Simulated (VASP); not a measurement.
# Mn2As2H (P-3m1) in VASP: single point with PBE+U

Aim: the single point of Mn2As2H with PBE+U.

All numbers are computed with VASP 6.6.1; they aren't measurements. Logs are shortened: lines on timing, memory, paths and dates and some standing lists are left out, and cuts for length are marked.

## (1) The cell of the first run

Symmetry: P-3m1, No. 164, trigonal system. The conventional cell has a = 3.931 Å, b = 3.931 Å, c = 5.552 Å, α = 90.00°, β = 90.00°, γ = 120.00°. Within 3.3 Å of As (site symmetry 3m) lie 5 Mn at 2.53 to 2.87 Å and 3 As at 2.76 Å and 3 H at 3.02 Å. Mn (site symmetry 3m) has 3 H at 2.43 Å and 5 As at 2.53 to 2.87 Å and 3 Mn at 2.87 Å within 3.2 Å. H (site symmetry -3m) has 6 Mn at 2.43 Å and 6 As at 3.02 Å within 3.2 Å.

## (2) Single point, PBE+U

INCAR

```
SYSTEM = Mn2As2H
PREC     = Accurate       ! precision mode
ENCUT    = 540            ! plane-wave cutoff, eV
EDIFF    = 1E-6           ! SCF threshold, eV
ISMEAR   = -1             ! smearing method
SIGMA    = 0.1255         ! smearing width, eV
LREAL    = .False.        ! projectors in reciprocal space
LASPH    = .True.         ! aspherical terms in the spheres
NELM     = 300            ! most SCF steps
ALGO     = All            ! electronic algorithm
ISIF     = 2              ! what is computed and relaxed
LWAVE    = .False.        ! write WAVECAR
LCHARG   = .False.        ! write CHGCAR
LMAXMIX  = 4              ! l up to which the mixer works
LDAU     = .True.         ! DFT+U
LDAUTYPE = 2            
LDAUL    = -1 2 -1        ! shell
LDAUU    = 0 6 0          ! U, eV
LDAUJ    = 0 0 0        
LDAUPRINT= 1            
GGA      = PE             ! functional
NBANDS   = 26             ! bands
GGA_COMPAT= .False.      
ISEARCH  = 1            
KPAR     = 4
```

KPOINTS

```
regular mesh
0
Gamma
  5 5 3
  0 0 0
```

POSCAR

```
Mn2As2H
1.0
    1.9656046871      3.4045271857      0.0000000000
   -1.9656046871      3.4045271857      0.0000000000
    0.0000000000      0.0000000000      5.5522262805
As Mn H
2 2 1
Direct
    0.3333333333      0.3333333333      0.3584085834
    0.6666666667      0.6666666667      0.6415914166
    0.3333333333      0.3333333333      0.8422508212
    0.6666666667      0.6666666667      0.1577491788
    0.0000000000      0.0000000000      0.0000000000
```

Potentials or basis: VASP PAW PBE potentials, release 64 (As, Mn_pv, H).

Launch:

```
cat potpaw_PBE.64/As/POTCAR potpaw_PBE.64/Mn_pv/POTCAR potpaw_PBE.64/H/POTCAR > POTCAR
mpirun -np 4 vasp_std > vasp.out
```

OUTCAR:

```text
SYSTEM = Mn2As2H
   PREC = Accurate
   ENCUT = 540
   EDIFF = 1E-6
   ISMEAR = -1
   LREAL = .False.
   LASPH = .True.
   NELM = 300
   ISIF = 2
   GGA = PE

 ion  position               nearest neighbor table
   1  0.333  0.333  0.358-   4 2.53   4 2.53   4 2.53   3 2.69   2 2.76   2 2.76   2 2.76   3 2.87

   2  0.667  0.667  0.642-   3 2.53   3 2.53   3 2.53   4 2.69   1 2.76   1 2.76   1 2.76   4 2.87

   3  0.333  0.333  0.842-   2 2.53   2 2.53   2 2.53   1 2.69   1 2.87   4 2.87   4 2.87   4 2.87

   4  0.667  0.667  0.158-   1 2.53   1 2.53   1 2.53   2 2.69   2 2.87   3 2.87   3 2.87   3 2.87

   5  0.000  0.000  0.000-

  LATTYP: Found a hexagonal cell.
 ALAT       =     3.9312093742
 C/A-ratio  =     1.4123456046

  Lattice vectors:

 A1 = (   1.9656046871,  -3.4045271857,   0.0000000000)
 A2 = (   1.9656046871,   3.4045271857,   0.0000000000)
 A3 = (   0.0000000000,   0.0000000000,   5.5522262805)

Analysis of symmetry for initial positions (statically):
=====================================================================
 Subroutine PRICEL returns:
 Original cell was already a primitive cell.

 Routine SETGRP: Setting up the symmetry group for a
 hexagonal supercell.

 Subroutine GETGRP returns: Found 12 space group operations
 (whereof 12 operations were pure point group operations)
 out of a pool of 24 trial point group operations.

The static configuration has the point symmetry D_3d.

Analysis of symmetry for dynamics (positions and initial velocities):
=====================================================================
 Subroutine PRICEL returns:
 Original cell was already a primitive cell.

 Routine SETGRP: Setting up the symmetry group for a
 hexagonal supercell.

 Subroutine GETGRP returns: Found 12 space group operations
 (whereof 12 operations were pure point group operations)
 out of a pool of 24 trial point group operations.

The dynamic configuration has the point symmetry D_3d.

 Subroutine INISYM returns: Found 12 space group operations
 (whereof 12 operations are pure point group operations),
 and found     1 'primitive' translations

----------------------------------------------------------------------------------------

                                     Primitive cell

  volume of cell :      74.3105

  direct lattice vectors                    reciprocal lattice vectors
     1.965604687  3.404527186  0.000000000     0.254374648  0.146863271  0.000000000
    -1.965604687  3.404527186  0.000000000    -0.254374648  0.146863271  0.000000000
     0.000000000  0.000000000  5.552226281     0.000000000  0.000000000  0.180107933

  length of vectors
     3.931209374  3.931209374  5.552226281     0.293726543  0.293726543  0.180107933

  position of ions in fractional coordinates (direct lattice)
     0.333333333  0.333333333  0.358408583
     0.666666667  0.666666667  0.641591417
     0.333333333  0.333333333  0.842250821
     0.666666667  0.666666667  0.157749179
     0.000000000  0.000000000  0.000000000

  ion indices of the primitive-cell ions
   primitive index   ion index
                 1           1
                 2           2
                 3           3
                 4           4
                 5           5

----------------------------------------------------------------------------------------

 KPOINTS: regular mesh

[... 87 lines left out ...]
   LEPSILON=     F    determine dielectric tensor
   LRPA    =     F    only Hartree local field effects (RPA)
 non-spin polarized calculation
  energy-cutoff  :      540.00
  volume of cell :       74.31
 maximum number of plane-waves:      2139
 NGX is ok and might be reduce to    30

atom =   3  type =  2  l = 2

 onsite density matrix

spin component  1

  0.5405 -0.0000  0.0000 -0.3521 -0.0000
 -0.0000  0.3911 -0.0000 -0.0000 -0.3521
  0.0000 -0.0000  0.7563 -0.0000  0.0000
 -0.3521 -0.0000 -0.0000  0.3911 -0.0000
 -0.0000 -0.3521  0.0000 -0.0000  0.5405

spin component  2

  0.5405 -0.0000  0.0000 -0.3521 -0.0000
 -0.0000  0.3911 -0.0000 -0.0000 -0.3521
  0.0000 -0.0000  0.7563 -0.0000  0.0000
 -0.3521 -0.0000 -0.0000  0.3911 -0.0000
 -0.0000 -0.3521  0.0000 -0.0000  0.5405

 occupancies and eigenvectors

  o =  0.1059  v =  0.6295  0.0000 -0.0000  0.7770  0.0000  0.0000  0.0000  0.0000  0.0000  0.0000      0.0000  0.0000  0.0000  0.0000  0.0000  0.0000  0.0000  0.0000  0.0000  0.0000
  o =  0.1059  v =  0.0000  0.0000  0.0000  0.0000  0.0000  0.6295  0.0000 -0.0000  0.7770  0.0000      0.0000  0.0000  0.0000  0.0000  0.0000  0.0000  0.0000  0.0000  0.0000  0.0000
  o =  0.1059  v =  0.0000  0.7770 -0.0000  0.0000  0.6295  0.0000  0.0000  0.0000  0.0000  0.0000      0.0000  0.0000  0.0000  0.0000  0.0000  0.0000  0.0000  0.0000  0.0000  0.0000
  o =  0.1059  v =  0.0000  0.0000  0.0000  0.0000  0.0000  0.0000  0.7770 -0.0000  0.0000  0.6295      0.0000  0.0000  0.0000  0.0000  0.0000  0.0000  0.0000  0.0000  0.0000  0.0000
  o =  0.7563  v =  0.0000 -0.0000 -1.0000  0.0000  0.0000  0.0000  0.0000  0.0000  0.0000  0.0000      0.0000  0.0000  0.0000  0.0000  0.0000  0.0000  0.0000  0.0000  0.0000  0.0000
  o =  0.7563  v =  0.0000  0.0000  0.0000  0.0000  0.0000  0.0000 -0.0000 -1.0000  0.0000  0.0000      0.0000  0.0000  0.0000  0.0000  0.0000  0.0000  0.0000  0.0000  0.0000  0.0000
  o =  0.8258  v = -0.7770  0.0000 -0.0000  0.6295  0.0000  0.0000  0.0000  0.0000  0.0000  0.0000      0.0000  0.0000  0.0000  0.0000  0.0000  0.0000  0.0000  0.0000  0.0000  0.0000
  o =  0.8258  v =  0.0000  0.0000  0.0000  0.0000  0.0000 -0.7770  0.0000 -0.0000  0.6295  0.0000      0.0000  0.0000  0.0000  0.0000  0.0000  0.0000  0.0000  0.0000  0.0000  0.0000
  o =  0.8258  v =  0.0000  0.0000  0.0000  0.0000  0.0000  0.0000  0.6295 -0.0000  0.0000 -0.7770      0.0000  0.0000  0.0000  0.0000  0.0000  0.0000  0.0000  0.0000  0.0000  0.0000
  o =  0.8258  v =  0.0000  0.6295 -0.0000  0.0000 -0.7770  0.0000  0.0000  0.0000  0.0000  0.0000      0.0000  0.0000  0.0000  0.0000  0.0000  0.0000  0.0000  0.0000  0.0000  0.0000

atom =   4  type =  2  l = 2

 onsite density matrix

spin component  1

  0.5405 -0.0000  0.0000 -0.3521  0.0000
 -0.0000  0.3911 -0.0000 -0.0000 -0.3521
  0.0000 -0.0000  0.7563 -0.0000  0.0000
 -0.3521 -0.0000 -0.0000  0.3911 -0.0000
  0.0000 -0.3521  0.0000 -0.0000  0.5405

spin component  2

  0.5405 -0.0000  0.0000 -0.3521  0.0000
 -0.0000  0.3911 -0.0000 -0.0000 -0.3521
  0.0000 -0.0000  0.7563 -0.0000  0.0000
 -0.3521 -0.0000 -0.0000  0.3911 -0.0000
  0.0000 -0.3521  0.0000 -0.0000  0.5405

 occupancies and eigenvectors

  o =  0.1059  v =  0.6295  0.0000 -0.0000  0.7770  0.0000  0.0000  0.0000  0.0000  0.0000  0.0000      0.0000  0.0000  0.0000  0.0000  0.0000  0.0000  0.0000  0.0000  0.0000  0.0000
  o =  0.1059  v =  0.0000  0.0000  0.0000  0.0000  0.0000  0.6295  0.0000 -0.0000  0.7770  0.0000      0.0000  0.0000  0.0000  0.0000  0.0000  0.0000  0.0000  0.0000  0.0000  0.0000
  o =  0.1059  v =  0.0000  0.7770 -0.0000  0.0000  0.6295  0.0000  0.0000  0.0000  0.0000  0.0000      0.0000  0.0000  0.0000  0.0000  0.0000  0.0000  0.0000  0.0000  0.0000  0.0000
  o =  0.1059  v =  0.0000  0.0000  0.0000  0.0000  0.0000  0.0000  0.7770 -0.0000  0.0000  0.6295      0.0000  0.0000  0.0000  0.0000  0.0000  0.0000  0.0000  0.0000  0.0000  0.0000
  o =  0.7563  v =  0.0000 -0.0000 -1.0000  0.0000  0.0000  0.0000  0.0000  0.0000  0.0000  0.0000      0.0000  0.0000  0.0000  0.0000  0.0000  0.0000  0.0000  0.0000  0.0000  0.0000
  o =  0.7563  v =  0.0000  0.0000  0.0000  0.0000  0.0000  0.0000 -0.0000 -1.0000  0.0000  0.0000      0.0000  0.0000  0.0000  0.0000  0.0000  0.0000  0.0000  0.0000  0.0000  0.0000
  o =  0.8258  v = -0.7770  0.0000 -0.0000  0.6295  0.0000  0.0000  0.0000  0.0000  0.0000  0.0000      0.0000  0.0000  0.0000  0.0000  0.0000  0.0000  0.0000  0.0000  0.0000  0.0000
  o =  0.8258  v =  0.0000  0.0000  0.0000  0.0000  0.0000 -0.7770  0.0000 -0.0000  0.6295  0.0000      0.0000  0.0000  0.0000  0.0000  0.0000  0.0000  0.0000  0.0000  0.0000  0.0000
  o =  0.8258  v =  0.0000  0.0000  0.0000  0.0000  0.0000  0.0000  0.6295 -0.0000  0.0000 -0.7770      0.0000  0.0000  0.0000  0.0000  0.0000  0.0000  0.0000  0.0000  0.0000  0.0000
  o =  0.8258  v =  0.0000  0.6295 -0.0000  0.0000 -0.7770  0.0000  0.0000  0.0000  0.0000  0.0000      0.0000  0.0000  0.0000  0.0000  0.0000  0.0000  0.0000  0.0000  0.0000  0.0000

 number of electron      36.9999983 magnetization

 Free energy of the ion-electron system (eV)
  ---------------------------------------------------
  ext. energy  EPLUGINS =         0.00000000
  ---------------------------------------------------
  free energy    TOTEN  =       -15.81077696 eV

  energy without entropy =      -15.64455411  energy(sigma->0) =      -15.72766553

 E-fermi :   6.1075     XC(G=0): -10.8726

 val. band max:        6.1051125381   @ k =   0.0000   0.0000   0.0000
 cond. band min:       6.1093769479   @ k =  -0.4000   0.2000   0.3333
 fundamental gap:      0.0042644098
 Fermi energy:         6.1075249113

 k-point     1 :       0.0000    0.0000    0.0000
  band No.  band energies     occupation
      1     -41.2388      2.00000
      2     -41.2388      2.00000
      3     -41.2028      2.00000
      4     -41.2028      2.00000
      5     -41.1004      2.00000
      6     -41.0552      2.00000
[... 337 lines left out ...]
     25      10.3158      0.00000
     26      11.3081      0.00000

------------------------ aborting loop because EDIFF is reached ----------------------------------------

  FORCE on cell =-STRESS in cart. coord.  units (eV):
  Direction    XX          YY          ZZ          XY          YZ          ZX
  --------------------------------------------------------------------------------------
  -------------------------------------------------------------------------------------
  Total       -0.7040029     -0.7040029     -2.3200464      0.0000000     -0.0000000      0.0000000
  in kB      -15.1787111    -15.1787111    -50.0215474      0.0000000     -0.0000000      0.0000000
  external PRESSURE =     -26.7929899 kB  Pullay stress =       0.0000000 kB

 VOLUME and BASIS-vectors are now :
 -----------------------------------------------------------------------------
  energy-cutoff  :      540.00
  volume of cell :       74.31
      direct lattice vectors                 reciprocal lattice vectors
     1.965604687  3.404527186  0.000000000     0.254374648  0.146863271  0.000000000
    -1.965604687  3.404527186  0.000000000    -0.254374648  0.146863271  0.000000000
     0.000000000  0.000000000  5.552226281     0.000000000  0.000000000  0.180107933

 POSITION                                       TOTAL-FORCE (eV/Angst)
 -----------------------------------------------------------------------------------
      0.00000      2.26968      1.98997         0.000000      0.000000     -0.313316
      0.00000      4.53937      3.56226         0.000000      0.000000      0.313316
      0.00000      2.26968      4.67637         0.000000     -0.000000     -0.027919
      0.00000      4.53937      0.87586        -0.000000      0.000000      0.027919
      0.00000      0.00000      0.00000         0.000000     -0.000000      0.000000
 -----------------------------------------------------------------------------------
    total drift:                               -0.000000      0.000000      0.000000

  FREE ENERGIE OF THE ION-ELECTRON SYSTEM (eV)
  ---------------------------------------------------
  free  energy   TOTEN  =       -15.8107769617 eV

  energy  without entropy=      -15.6445512244  energy(sigma->0) =      -15.72766409
```

Run time: 33 s. Hardware: 4 MPI ranks of Intel Xeon Platinum 8259CL at 2.50GHz (Skylake/Cascade Lake), shared host; peak memory 0.21 GiB.

Results:

```yaml
Free_energy: -15.8108 eV
Pressure: -2.7 GPa
Largest_force: 0.313 eV/Å
Band_gap_on_the_k_mesh: zero (an odd number of electrons rules out a gap without spin polarisation)
```

Forces on the atoms (eV/Å):
```
As   0.000  0.000 -0.313
As   0.000  0.000  0.313
Mn   0.000  0.000 -0.028
Mn   0.000  0.000  0.028
H    0.000  0.000  0.000
```

Eigenvalues of the final occupation matrices:
| site | spin | trace | eigenvalues |
| --- | --- | --- | --- |
| site 3 d | 1 | 2.62 | 0.11 0.11 0.76 0.83 0.83 |
| site 3 d | 2 | 2.62 | 0.11 0.11 0.76 0.83 0.83 |
| site 4 d | 1 | 2.62 | 0.11 0.11 0.76 0.83 0.83 |
| site 4 d | 2 | 2.62 | 0.11 0.11 0.76 0.83 0.83 |

Caveat: the k points lie up to 0.38 Å⁻¹ apart, too coarse for converged energies and pressures of a metal; an odd number of electrons without spin polarisation forces a metal; a magnetic or distorted state may lie lower; the run has no spin polarisation; U without spin polarisation on a metal has little footing; the U is typed as a test and isn't derived for this compound.
